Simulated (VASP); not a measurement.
# AlN in VASP: notebook

Runs on AlN. Level: PBEsol. Tasks: single point.

All numbers are computed with VASP 6.6.1; they aren't measurements. Logs are shortened: lines on timing, memory, paths and dates and some standing lists are left out, and cuts for length are marked.

**1. The cell of the first run**

The cell holds a slab with vacuum, 16 atoms: a = 6.227 Å, b = 3.114 Å, c = 23.063 Å, α = 90.00°, β = 90.00°, γ = 120.00°.

**2. Single point, PBEsol**

Input file INCAR:

```
PREC = Accurate
ENCUT = 520
EDIFF = 1E-6
ISMEAR = 0
SIGMA = 0.05
LREAL = Auto
LASPH = True
NELM = 100
ALGO = Normal
ISIF = 2
LWAVE = False
LCHARG = True
LDIPOL = True
IDIPOL = 3
DIPOL = 0.5 0.5 0.500
GGA = PS
LELF = True
LVHAR = True
LVACPOTAV = True
NBANDS = 46
```

Input file KPOINTS:

```
regular mesh
0
Gamma
  5 9 1
```

Input file POSCAR:

```
AlN
1.0
    6.2273852928      0.0000000000      0.0000000000
   -1.5568463232      2.6965369313      0.0000000000
    0.0000000000      0.0000000000     23.0632484656
N Al
8 8
Direct
    0.1666666667      0.6666666667      0.3251926983
    0.6666666667      0.6666666667      0.3251926983
    0.3333333333      0.3333333333      0.4332307432
    0.8333333333      0.3333333333      0.4332307432
    0.1654821419      0.6655578790      0.5457723680
    0.6679124025      0.6680018694      0.5424543880
    0.3376206406      0.3377113121      0.6496504747
    0.8284042260      0.3285197450      0.6507845405
    0.3333333333      0.3333333333      0.3506931670
    0.8333333333      0.3333333333      0.3506931670
    0.1666666667      0.6666666667      0.4587312119
    0.6666666667      0.6666666667      0.4587312119
    0.3390705328      0.3391494113      0.5635210303
    0.8269276535      0.3270165377      0.5655720198
    0.1650667467      0.6651685248      0.6591216849
    0.6648945951      0.6649937012      0.6809418240
```

Potentials or basis: VASP PAW PBE potentials, release 64 (N, Al).

Run with:

```console
$ cat potpaw_PBE.64/N/POTCAR potpaw_PBE.64/Al/POTCAR > POTCAR
$ mpirun -np 1 vasp_std > vasp.out
```

OUTCAR:

```text
PREC = Accurate
   ENCUT = 520
   EDIFF = 1E-6
   ISMEAR = 0
   LREAL = Auto
   LASPH = True
   NELM = 100
   ISIF = 2
   GGA = PS

 ion  position               nearest neighbor table
   1  0.167  0.667  0.325-   9 1.89   9 1.89  10 1.89
   2  0.667  0.667  0.325-  10 1.89  10 1.89   9 1.89
   3  0.333  0.333  0.433-  11 1.89  11 1.89  12 1.89   9 1.90
   4  0.833  0.333  0.433-  12 1.89  12 1.89  11 1.89  10 1.90
   5  0.165  0.666  0.546-  13 1.86  13 1.86  14 1.88  11 2.01
   6  0.668  0.668  0.542-  13 1.84  14 1.86  14 1.86  12 1.93
   7  0.338  0.338  0.650-  15 1.83  15 1.83  16 1.91  13 1.99
   8  0.828  0.329  0.651-  15 1.83  16 1.92  16 1.92  14 1.97
   9  0.333  0.333  0.351-   1 1.89   1 1.89   2 1.89   3 1.90  11 3.07  11 3.07  12 3.07  10 3.11
                            10 3.11  10 3.11  10 3.11
  10  0.833  0.333  0.351-   2 1.89   2 1.89   1 1.89   4 1.90  12 3.07  12 3.07  11 3.07   9 3.11
                             9 3.11   9 3.11   9 3.11
  11  0.167  0.667  0.459-   3 1.89   3 1.89   4 1.89   5 2.01  13 3.02  13 3.02  14 3.07   9 3.07
                             9 3.07  10 3.07  12 3.11  12 3.11  12 3.11  12 3.11
  12  0.667  0.667  0.459-   4 1.89   4 1.89   3 1.89   6 1.93  13 2.99  14 3.04  14 3.04  10 3.07
                            10 3.07   9 3.07  11 3.11  11 3.11  11 3.11  11 3.11
  13  0.339  0.339  0.564-   6 1.84   5 1.86   5 1.86   7 1.99  15 2.86  15 2.86  12 2.99  11 3.02
                            11 3.02  14 3.06  14 3.06  14 3.17  14 3.17  16 3.23
  14  0.827  0.327  0.566-   6 1.86   6 1.86   5 1.88   8 1.97  15 2.82  12 3.04  12 3.04  13 3.06
                            13 3.06  11 3.07  13 3.17  13 3.17  16 3.20  16 3.20
  15  0.165  0.665  0.659-   8 1.83   7 1.83   7 1.83  14 2.82  13 2.86  13 2.86  16 3.15  16 3.15
                            16 3.15  16 3.15
  16  0.665  0.665  0.681-   7 1.91   8 1.92   8 1.92  15 3.15  15 3.15  15 3.15  15 3.15  14 3.20
                            14 3.20  13 3.23

  Warning from LATTYP: Monoclinic adjustment (A1->A3, A2->A1, A3->A2)!
  LATTYP: Found a simple orthorhombic cell.
 ALAT       =     3.1136926463
 B/A-ratio  =     1.7320508076
 C/A-ratio  =     7.4070407985

  Lattice vectors:

 A1 = (   1.5568463232,  -2.6965369313,   0.0000000000)
 A2 = (   4.6705389696,   2.6965369313,   0.0000000000)
 A3 = (   0.0000000000,   0.0000000000,  23.0632484656)

Analysis of symmetry for initial positions (statically):
=====================================================================
 Subroutine PRICEL returns:
 Original cell was already a primitive cell.

 Routine SETGRP: Setting up the symmetry group for a
 simple orthorhombic supercell.

 Subroutine GETGRP returns: Found  1 space group operations
 (whereof  1 operations were pure point group operations)
 out of a pool of  8 trial point group operations.

The static configuration has the point symmetry C_1 .

Analysis of symmetry for dynamics (positions and initial velocities):
=====================================================================
 Subroutine PRICEL returns:
 Original cell was already a primitive cell.

 Routine SETGRP: Setting up the symmetry group for a
 simple orthorhombic supercell.

 Subroutine GETGRP returns: Found  1 space group operations
 (whereof  1 operations were pure point group operations)
 out of a pool of  8 trial point group operations.

The dynamic configuration has the point symmetry C_1 .

 Subroutine INISYM returns: Found  1 space group operations
 (whereof  1 operations are pure point group operations),
 and found     1 'primitive' translations

----------------------------------------------------------------------------------------

                                     Primitive cell

  volume of cell :     387.2867

  direct lattice vectors                    reciprocal lattice vectors
     6.227385293  0.000000000  0.000000000     0.160581039  0.092711506  0.000000000
    -1.556846323  2.696536931  0.000000000     0.000000000  0.370846024  0.000000000
     0.000000000  0.000000000 23.063248466     0.000000000  0.000000000  0.043359026

  length of vectors
     6.227385293  3.113692646 23.063248466     0.185423012  0.370846024  0.043359026

  position of ions in fractional coordinates (direct lattice)
     0.166666667  0.666666667  0.325192698
     0.666666667  0.666666667  0.325192698
     0.333333333  0.333333333  0.433230743
[... 69 lines left out ...]
|     Results are often still useful ...                                      |
|                                                                             |
 -----------------------------------------------------------------------------

 WARNING: IBZKPT: internal override: KBLOWUP is changed to .FALSE.
      ... skipping the blow-up phase ...

 Subroutine IBZKPT returns following result:
 ===========================================

 Found     23 irreducible k-points:

 Following reciprocal coordinates:
            Coordinates               Weight
  0.000000  0.000000  0.000000      1.000000
  0.200000  0.000000  0.000000      2.000000
  0.400000  0.000000  0.000000      2.000000
  0.000000  0.111111  0.000000      2.000000
  0.200000  0.111111  0.000000      2.000000
  0.400000  0.111111  0.000000      2.000000
[... 15 lines left out ...]
 -0.400000  0.444444  0.000000      2.000000
 -0.200000  0.444444  0.000000      2.000000
   k-points           NKPTS =     23   k-points in BZ     NKDIM =     23   number of bands    NBANDS=     46
   number of dos      NEDOS =    301   number of ions     NIONS =     16
   total plane-waves  NPLWV = 207360
   dimension x,y,z NGX =    48 NGY =   24 NGZ =  180
   dimension x,y,z NGXF=    96 NGYF=   48 NGZF=  360
   ions per type =               8   8
   NGX,Y,Z   is equivalent  to a cutoff of  12.81, 12.81, 12.97 a.u.
   NGXF,Y,Z  is equivalent  to a cutoff of  25.63, 25.63, 25.95 a.u.
 SYSTEM =  unknown system
   PREC   = accura    normal or accurate (medium, high low for compatibility)
   ISTART =      0    job   : 0-new  1-cont  2-samecut
   ICHARG =      2    charge: 1-file 2-atom 10-const
   ISPIN  =      1    spin polarized calculation?
   LNONCOLLINEAR =      F non collinear calculations
   LSORBIT =      F    spin-orbit coupling
   LASPH  =      T    aspherical Exc in radial PAW
   ENCUT  =  520.0 eV  38.22 Ry    6.18 a.u.  11.58  5.79 42.88*2*pi/ulx,y,z
   NELM   =    100;   NELMIN=  2; NELMDL= -5     # of ELM steps
   EDIFF  = 0.1E-05   stopping-criterion for ELM
   LREAL  =      T    real-space projection
   EDIFFG = 0.1E-04   stopping-criterion for IOM
   NSW    =      0    number of steps for IOM
   IBRION =     -1    ionic relax: 0-MD 1-quasi-New 2-CG
   NFREE  =      0    steps in history (QN), initial steepest desc. (CG)
   ISIF   =      2    stress and relaxation
   ISYM   =      2    0-nonsym 1-usesym 2-fastsym
   POTIM  = 0.5000    time-step for ionic-motion
   TEBEG  =    0.0;   TEEND  =   0.0 temperature during run
   PSTRESS=    0.0 pullay stress
   NELECT =      64.0000    total number of electrons
   NUPDOWN=      -1.0000    fix difference up-down
   EMIN   =  10.00;   EMAX   =-10.00  energy-range for DOS
   EFERMI =   0.00;   METHOD = LEGACY
   ISMEAR =     0;   SIGMA  =   0.05  broadening in eV -4-tet -1-fermi 0-gaus
   EFERMI_NEDOS =   21; number of points for ismear=-14 and -15
   IALGO  =     38    algorithm
   IMIX   =      4    mixing-type and parameters
     AMIX     =   0.40;   BMIX     =  1.00
     AMIX_MAG =   1.60;   BMIX_MAG =  1.00
  volume/ion in A,a.u.               =      24.21       163.35
  Fermi-wavevector in a.u.,A,eV,Ry     =   0.898374  1.697681 10.980940  0.807076
  Thomas-Fermi vector in A             =   2.021076
   LORBIT       =      0    0 simple, 1 ext, 2 COOP (PROOUT), +10 PAW based schemes
   GGA     = PS    functional components
   LHFCALC =     F    Hartree Fock is set to
   AEXX    =    0.0000 exact exchange contribution
   IVDW    =     0    specifies the selected vdW correction
   LEPSILON=     F    determine dielectric tensor
   LRPA    =     F    only Hartree local field effects (RPA)
 non-spin polarized calculation
 Gauss-broadening in eV      SIGMA  =   0.05
  energy-cutoff  :      520.00
  volume of cell :      387.29
 maximum number of plane-waves:     10482
 NGX is ok and might be reduce to    48

 dipolmoment           0.000000      0.000000      0.026647 electrons x Angstroem

 number of electron      63.9999993 magnetization

 dipolmoment           0.000000      0.000000     -0.330004 electrons x Angstroem

 Free energy of the ion-electron system (eV)
  ---------------------------------------------------
  ext. energy  EPLUGINS =         0.00000000
  ---------------------------------------------------
  free energy    TOTEN  =      -117.25013189 eV

  energy without entropy =     -117.23738850  energy(sigma->0) =     -117.24376020

 E-fermi :   0.1022     XC(G=0):  -5.5675

 val. band max:        0.0924626364   @ k =  -0.2000   0.4444   0.0000
 cond. band min:       0.1171681461   @ k =   0.2000   0.2222   0.0000
 fundamental gap:      0.0247055097
 Fermi energy:         0.1022097959

 k-point     1 :       0.0000    0.0000    0.0000
  band No.  band energies     occupation
      1     -17.8453      2.00000
      2     -16.7281      2.00000
      3     -16.0140      2.00000
      4     -15.5776      2.00000
      5     -15.4839      2.00000
      6     -14.1835      2.00000
[... 1070 lines left out ...]
     43       6.0733      0.00000
     44       6.3353      0.00000
 [bands above 44 left out]

------------------------ aborting loop because EDIFF is reached ----------------------------------------

  FORCE on cell =-STRESS in cart. coord.  units (eV):
  Direction    XX          YY          ZZ          XY          YZ          ZX
  --------------------------------------------------------------------------------------
  -------------------------------------------------------------------------------------
  Total        0.9916341      0.4259442     -1.7464754      0.4614773      0.0073084     -0.0026339
  in kB        4.1023191      1.7621005     -7.2250434      1.9090984      0.0302343     -0.0108961
  external PRESSURE =      -0.4535413 kB  Pullay stress =       0.0000000 kB

 VOLUME and BASIS-vectors are now :
 -----------------------------------------------------------------------------
  energy-cutoff  :      520.00
  volume of cell :      387.29
      direct lattice vectors                 reciprocal lattice vectors
     6.227385293  0.000000000  0.000000000     0.160581039  0.092711506  0.000000000
    -1.556846323  2.696536931  0.000000000     0.000000000  0.370846024  0.000000000
     0.000000000  0.000000000 23.063248466     0.000000000  0.000000000  0.043359026

 POSITION                                       TOTAL-FORCE (eV/Angst)
 -----------------------------------------------------------------------------------
      0.00000      1.79769      7.50000         0.015239      0.007425      2.029364
      3.11369      1.79769      7.50000        -0.016539     -0.010843      2.026768
      1.55685      0.89885      9.99171        -0.051571     -0.028583      2.242601
      4.67054      0.89885      9.99171         0.050311      0.030666      2.011873
     -0.00565      1.79470     12.58728        -0.001469     -0.001163     -0.018886
      3.11937      1.80129     12.51076         0.004376      0.002265     -0.020411
[... 8 lines left out ...]
     -0.00763      1.79365     15.20149         0.004800      0.001323      0.002839
      3.10526      1.79318     15.70473        -0.001952     -0.001264      0.008513
 -----------------------------------------------------------------------------------
    total drift:                               -0.002010     -0.000588     -0.002772

  FREE ENERGIE OF THE ION-ELECTRON SYSTEM (eV)
  ---------------------------------------------------
  free  energy   TOTEN  =      -117.2501318940 eV

  energy  without entropy=     -117.2373885036  energy(sigma->0) =     -117.24376020

 vacuum level on the upper side and lower side of the slab         4.317         7.876
```

Run time: 27 min. Hardware: 1 thread of Intel Xeon 6975P-C (Granite Rapids), shared host; peak memory 0.58 GiB.

Results:

```yaml
Free_energy: -117.2501 eV
Largest_force: 2.728 eV/Å
Band_gap_on_the_k_mesh: zero (bands 32 and 33 overlap by 0.31 eV)
```

Forces on the atoms (eV/Å):
```
N    0.015  0.007  2.029
N   -0.017 -0.011  2.027
N   -0.052 -0.029  2.243
N    0.050  0.031  2.012
N   -0.001 -0.001 -0.019
N    0.004  0.002 -0.020
N    0.001  0.001 -0.008
N   -0.005 -0.002 -0.012
Al  -0.007 -0.004 -2.728
Al   0.010  0.005 -2.638
Al  -0.132 -0.076 -1.377
Al   0.131  0.076 -1.547
Al  -0.005 -0.003  0.010
Al   0.004  0.002  0.019
Al   0.005  0.001  0.003
Al  -0.002 -0.001  0.009
```

Levels at points of the mesh, in eV from the Fermi level:
```
           k point  band 29  band 30  band 31  band 32  band 33  band 34  band 35  band 36
(0.00, 0.00, 0.00)    -0.66    -0.53    -0.16     0.12     0.12     1.08     2.34     2.42
```

Caveat: the PAW data sets were made with another functional, which shifts forces and pressure a little.

(Continued in part 2 of 2.)

The gap in the log of VASP goes by the Fermi energy; the results here count the filled bands.